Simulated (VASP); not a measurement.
# CrSn7Te8 (P1) in VASP: single point with PBEsol

Aim: the single point of CrSn7Te8 with PBEsol.

All numbers are computed with VASP 6.6.1; they aren't measurements. Logs are shortened: lines on timing, memory, paths and dates and some standing lists are left out, and cuts for length are marked.

### 1 The cell of the first run

The typed cell holds 16 atoms: a = 8.928 Å, b = 8.928 Å, c = 8.928 Å, α = 60.00°, β = 60.00°, γ = 60.00°.

### 2 Single point, PBEsol

Input file INCAR:

```
ALGO = Normal
EDIFF = 1E-6
ENCUT = 520
GGA = PS
ISIF = 2
ISMEAR = 0
LASPH = T
LCHARG = F
LREAL = Auto
LWAVE = F
NBANDS = 93
NELM = 100
PREC = Accurate
SIGMA = 0.05
```

Input file KPOINTS:

```
k-points
0
Gamma
  3 3 3
```

Input file POSCAR:

```
CrSn7Te8
1.0
    0.0000000000      6.3130000000      6.3130000000
    6.3130000000      0.0000000000      6.3130000000
    6.3130000000      6.3130000000      0.0000000000
Cr Sn Te
1 7 8
Direct
    0.0008467154      0.9986636730      0.0002187232
    0.0013297623      0.9989548648      0.4993339490
    0.0003726926      0.4998134076      0.9994956441
    0.0003766889      0.4994745909      0.5009679115
    0.5003617172      0.9990345238      0.0010481891
    0.5002783625      0.9995889485      0.4998176557
    0.5011908167      0.4993852418      0.9990403791
    0.5013490237      0.4985089050      0.5000613075
    0.2508253142      0.2495669281      0.2500859500
    0.2438877567      0.2422084259      0.7571963478
    0.2439683222      0.7563098633      0.2427106819
    0.2437741068      0.7564859035      0.7572606123
    0.7581769127      0.2421172722      0.2428823720
    0.7583710249      0.2419359760      0.7570314173
    0.7582038977      0.7564328591      0.2429638664
    0.7506337949      0.7497138146      0.7500368767
```

Potentials or basis: VASP PAW PBE potentials, release 64 (Cr_pv, Sn_d, Te).

Launch:

```bash
$ cat potpaw_PBE.64/Cr_pv/POTCAR potpaw_PBE.64/Sn_d/POTCAR potpaw_PBE.64/Te/POTCAR > POTCAR
$ mpirun -np 1 vasp_std > vasp.out
```

OUTCAR:

```text
EDIFF = 1E-6
   ENCUT = 520
   GGA = PS
   ISIF = 2
   ISMEAR = 0
   LASPH = T
   LREAL = Auto
   NELM = 100
   PREC = Accurate

 ion  position               nearest neighbor table
   1  0.001  0.999  0.000-  15 3.06  12 3.06  11 3.07  14 3.07  13 3.07  10 3.07
   2  0.001  0.999  0.499-  11 3.15  13 3.16  16 3.16   9 3.16  12 3.16  14 3.16
   3  0.000  0.500  0.999-  16 3.15  13 3.16  10 3.16  12 3.16  15 3.16   9 3.16
   4  0.000  0.499  0.501-  16 3.15  14 3.15  10 3.16  15 3.16  11 3.16   9 3.16
   5  0.500  0.999  0.001-  11 3.15   9 3.15  15 3.16  16 3.16  10 3.16  14 3.16
   6  0.500  1.000  0.500-   9 3.15  12 3.16  10 3.16  15 3.16  16 3.16  13 3.16
[... 8 lines left out ...]
  15  0.758  0.756  0.243-   1 3.06   5 3.16   6 3.16   3 3.16   4 3.16   8 3.25
  16  0.751  0.750  0.750-   3 3.15   4 3.15   7 3.16   2 3.16   5 3.16   6 3.16

  LATTYP: Found a face centered cubic cell.
 ALAT       =    12.6260000000

  Lattice vectors:

 A1 = (   0.0000000000,   6.3130000000,   6.3130000000)
 A2 = (   6.3130000000,   0.0000000000,   6.3130000000)
 A3 = (   6.3130000000,   6.3130000000,   0.0000000000)

Analysis of symmetry for initial positions (statically):
=====================================================================
 Subroutine PRICEL returns:
 Original cell was already a primitive cell.

 Routine SETGRP: Setting up the symmetry group for a
 face centered cubic supercell.

 Subroutine GETGRP returns: Found  1 space group operations
 (whereof  1 operations were pure point group operations)
 out of a pool of 48 trial point group operations.

The static configuration has the point symmetry C_1 .

Analysis of symmetry for dynamics (positions and initial velocities):
=====================================================================
 Subroutine PRICEL returns:
 Original cell was already a primitive cell.

 Routine SETGRP: Setting up the symmetry group for a
 face centered cubic supercell.

 Subroutine GETGRP returns: Found  1 space group operations
 (whereof  1 operations were pure point group operations)
 out of a pool of 48 trial point group operations.

The dynamic configuration has the point symmetry C_1 .

 Subroutine INISYM returns: Found  1 space group operations
 (whereof  1 operations are pure point group operations),
 and found     1 'primitive' translations

----------------------------------------------------------------------------------------

                                     Primitive cell

  volume of cell :     503.1962

  direct lattice vectors                    reciprocal lattice vectors
     0.000000000  6.313000000  6.313000000    -0.079201647  0.079201647  0.079201647
     6.313000000  0.000000000  6.313000000     0.079201647 -0.079201647  0.079201647
     6.313000000  6.313000000  0.000000000     0.079201647  0.079201647 -0.079201647

  length of vectors
     8.927930219  8.927930219  8.927930219     0.137181277  0.137181277  0.137181277

  position of ions in fractional coordinates (direct lattice)
     0.000846715  0.998663673  0.000218723
     0.001329762  0.998954865  0.499333949
     0.000372693  0.499813408  0.999495644
     0.000376689  0.499474591  0.500967911
     0.500361717  0.999034524  0.001048189
     0.500278362  0.999588948  0.499817656
[... 8 lines left out ...]
     0.758203898  0.756432859  0.242963866
     0.750633795  0.749713815  0.750036877

  ion indices of the primitive-cell ions
   primitive index   ion index
                 1           1
                 2           2
                 3           3
                 4           4
                 5           5
                 6           6
[... 8 lines left out ...]
                15          15
                16          16

----------------------------------------------------------------------------------------

 KPOINTS: k-points

Automatic generation of k-mesh.
 Grid dimensions read from file:
 generate k-points for:    3    3    3

 Generating k-lattice:

  Cartesian coordinates                     Fractional coordinates (reciprocal lattice)
    -0.026400549  0.026400549  0.026400549     0.333333333  0.000000000  0.000000000
     0.026400549 -0.026400549  0.026400549     0.000000000  0.333333333  0.000000000
     0.026400549  0.026400549 -0.026400549     0.000000000  0.000000000  0.333333333

  Length of vectors
     0.045727092  0.045727092  0.045727092

  Shift w.r.t. Gamma in fractional coordinates (k-lattice)
     0.000000000  0.000000000  0.000000000

 Subroutine IBZKPT returns following result:
 ===========================================

 Found     14 irreducible k-points:

 Following reciprocal coordinates:
            Coordinates               Weight
  0.000000  0.000000  0.000000      1.000000
  0.333333  0.000000  0.000000      2.000000
  0.000000  0.333333  0.000000      2.000000
  0.000000  0.000000  0.333333      2.000000
  0.333333  0.333333  0.333333      2.000000
  0.333333  0.333333  0.000000      2.000000
  0.000000  0.333333  0.333333      2.000000
  0.333333  0.000000  0.333333      2.000000
 -0.333333  0.333333  0.000000      2.000000
  0.000000 -0.333333  0.333333      2.000000
  0.333333  0.000000 -0.333333      2.000000
  0.333333  0.333333 -0.333333      2.000000
 -0.333333  0.333333 -0.333333      2.000000
  0.333333 -0.333333 -0.333333      2.000000
   k-points           NKPTS =     14   k-points in BZ     NKDIM =     14   number of bands    NBANDS=     93
   number of dos      NEDOS =    301   number of ions     NIONS =     16
   total plane-waves  NPLWV = 343000
   dimension x,y,z NGX =    70 NGY =   70 NGZ =   70
   dimension x,y,z NGXF=   140 NGYF=  140 NGZF=  140
   ions per type =               1   7   8
   NGX,Y,Z   is equivalent  to a cutoff of  13.03, 13.03, 13.03 a.u.
   NGXF,Y,Z  is equivalent  to a cutoff of  26.07, 26.07, 26.07 a.u.
 SYSTEM =  unknown system
   PREC   = accura    normal or accurate (medium, high low for compatibility)
   ISTART =      0    job   : 0-new  1-cont  2-samecut
   ICHARG =      2    charge: 1-file 2-atom 10-const
   ISPIN  =      1    spin polarized calculation?
   LNONCOLLINEAR =      F non collinear calculations
   LSORBIT =      F    spin-orbit coupling
   LASPH  =      T    aspherical Exc in radial PAW
   ENCUT  =  520.0 eV  38.22 Ry    6.18 a.u.  16.60 16.60 16.60*2*pi/ulx,y,z
   NELM   =    100;   NELMIN=  2; NELMDL= -5     # of ELM steps
   EDIFF  = 0.1E-05   stopping-criterion for ELM
   LREAL  =      T    real-space projection
   EDIFFG = 0.1E-04   stopping-criterion for IOM
   NSW    =      0    number of steps for IOM
   IBRION =     -1    ionic relax: 0-MD 1-quasi-New 2-CG
   NFREE  =      0    steps in history (QN), initial steepest desc. (CG)
   ISIF   =      2    stress and relaxation
   ISYM   =      2    0-nonsym 1-usesym 2-fastsym
   POTIM  = 0.5000    time-step for ionic-motion
   TEBEG  =    0.0;   TEEND  =   0.0 temperature during run
   PSTRESS=    0.0 pullay stress
   NELECT =     158.0000    total number of electrons
   NUPDOWN=      -1.0000    fix difference up-down
   EMIN   =  10.00;   EMAX   =-10.00  energy-range for DOS
   EFERMI =   0.00;   METHOD = LEGACY
   ISMEAR =     0;   SIGMA  =   0.05  broadening in eV -4-tet -1-fermi 0-gaus
   EFERMI_NEDOS =   21; number of points for ismear=-14 and -15
   IALGO  =     38    algorithm
   IMIX   =      4    mixing-type and parameters
     AMIX     =   0.40;   BMIX     =  1.00
     AMIX_MAG =   1.60;   BMIX_MAG =  1.00
  volume/ion in A,a.u.               =      31.45       212.23
  Fermi-wavevector in a.u.,A,eV,Ry     =   1.112708  2.102714 16.845648  1.238120
  Thomas-Fermi vector in A             =   2.249286
   LORBIT       =      0    0 simple, 1 ext, 2 COOP (PROOUT), +10 PAW based schemes
   GGA     = PS    functional components
   LHFCALC =     F    Hartree Fock is set to
   AEXX    =    0.0000 exact exchange contribution
   IVDW    =     0    specifies the selected vdW correction
   LEPSILON=     F    determine dielectric tensor
   LRPA    =     F    only Hartree local field effects (RPA)
 non-spin polarized calculation
 Gauss-broadening in eV      SIGMA  =   0.05
  energy-cutoff  :      520.00
  volume of cell :      503.20
 maximum number of plane-waves:     13574
 NGX is ok and might be reduce to    70
   NGX = 33   NGY = 33   NGZ = 33

 number of electron     158.0000010 magnetization

 Free energy of the ion-electron system (eV)
  ---------------------------------------------------
  ext. energy  EPLUGINS =         0.00000000
  ---------------------------------------------------
  free energy    TOTEN  =       -68.72716716 eV

  energy without entropy =      -68.66865718  energy(sigma->0) =      -68.69791217

 E-fermi :   6.4994     XC(G=0):  -9.5785

 val. band max:        6.4956025406   @ k =   0.0000   0.3333   0.3333
 cond. band min:       6.5238773057   @ k =   0.0000   0.0000   0.0000
 fundamental gap:      0.0282747651
 Fermi energy:         6.4994358891

 k-point     1 :       0.0000    0.0000    0.0000
  band No.  band energies     occupation
      1     -36.2883      2.00000
      2     -36.2852      2.00000
      3     -36.2840      2.00000
      4     -15.6099      2.00000
      5     -15.6098      2.00000
      6     -15.6009      2.00000
[... 83 lines left out ...]
     90       7.2908      0.00000
     91       7.2936      0.00000

 k-point     2 :       0.3333    0.0000    0.0000
  band No.  band energies     occupation
      1     -36.2883      2.00000
      2     -36.2852      2.00000
      3     -36.2840      2.00000
      4     -15.6098      2.00000
      5     -15.6097      2.00000
      6     -15.6009      2.00000
[... 1117 lines left out ...]
     90       8.4636      0.00000
     91       8.4909      0.00000

 k-point    14 :       0.3333   -0.3333   -0.3333
  band No.  band energies     occupation
      1     -36.2883      2.00000
      2     -36.2852      2.00000
      3     -36.2840      2.00000
      4     -15.6098      2.00000
      5     -15.6097      2.00000
      6     -15.6009      2.00000
[... 83 lines left out ...]
     90       8.4642      0.00000
     91       8.4909      0.00000
 [bands above 91 left out]

------------------------ aborting loop because EDIFF is reached ----------------------------------------

  FORCE on cell =-STRESS in cart. coord.  units (eV):
  Direction    XX          YY          ZZ          XY          YZ          ZX
  --------------------------------------------------------------------------------------
  -------------------------------------------------------------------------------------
  Total       -9.8535094     -9.9894080     -9.8041559     -0.0097937     -0.0085011      0.0103112
  in kB      -31.3735856    -31.8062868    -31.2164439     -0.0311832     -0.0270676      0.0328308
  external PRESSURE =     -31.4654388 kB  Pullay stress =       0.0000000 kB

 VOLUME and BASIS-vectors are now :
 -----------------------------------------------------------------------------
  energy-cutoff  :      520.00
  volume of cell :      503.20
      direct lattice vectors                 reciprocal lattice vectors
     0.000000000  6.313000000  6.313000000    -0.079201647  0.079201647  0.079201647
     6.313000000  0.000000000  6.313000000     0.079201647 -0.079201647  0.079201647
     6.313000000  6.313000000  0.000000000     0.079201647  0.079201647 -0.079201647

 POSITION                                       TOTAL-FORCE (eV/Angst)
 -----------------------------------------------------------------------------------
      6.30594      0.00673      6.30991        -0.007704      0.001803     -0.004583
      9.45870      3.16069      6.31480         0.006745     -0.005065      0.002422
      9.46514      6.31217      3.15767         0.009166      0.012934     -0.006200
      6.31579      3.16499      3.15556        -0.014149     -0.001012     -0.002282
      6.31352      3.16540      9.46569        -0.000037      0.001054      0.010114
      9.46575      6.31361      9.46866         0.002764     -0.002186      0.006297
[... 8 lines left out ...]
      6.30919      6.32037      9.56190        -0.000606      0.000861      0.742089
      9.46793      9.47373      9.47169        -0.002196      0.001318      0.001093
 -----------------------------------------------------------------------------------
    total drift:                                0.032334     -0.015623     -0.009865

  FREE ENERGIE OF THE ION-ELECTRON SYSTEM (eV)
  ---------------------------------------------------
  free  energy   TOTEN  =       -68.7271671609 eV

  energy  without entropy=      -68.6686571778  energy(sigma->0) =      -68.69791217
```

Wall time 72 min (1 thread of Intel Xeon 8259CL, shared host); peak memory 0.95 GiB.

What came out:

- Free energy: -68.7272 eV
- Pressure: -3.1 GPa
- Largest force: 0.742 eV/Å
- Band gap on the k mesh: zero (bands 79 and 80 overlap by 0.07 eV)

Forces on the atoms (eV/Å):
```
Cr  -0.008  0.002 -0.005
Sn   0.007 -0.005  0.002
Sn   0.009  0.013 -0.006
Sn  -0.014 -0.001 -0.002
Sn   0.000  0.001  0.010
Sn   0.003 -0.002  0.006
Sn   0.000  0.004 -0.010
Sn   0.000 -0.003 -0.002
Te   0.001 -0.007  0.000
Te  -0.001  0.002 -0.731
Te   0.000 -0.740 -0.002
Te   0.739 -0.003  0.000
Te  -0.734 -0.002 -0.001
Te   0.001  0.739 -0.002
Te  -0.001  0.001  0.742
Te  -0.002  0.001  0.001
```

Caveat: the cell stands under tension; the PAW data sets were made with another functional, which shifts forces and pressure a little; spin-orbit coupling is left out, which moves the levels of the heavy elements; the run has no spin polarisation. Spin polarisation is off, so any magnetic state and its effect on volume and gap are missing.

The gap in the log of VASP goes by the Fermi energy; the results here count the filled bands.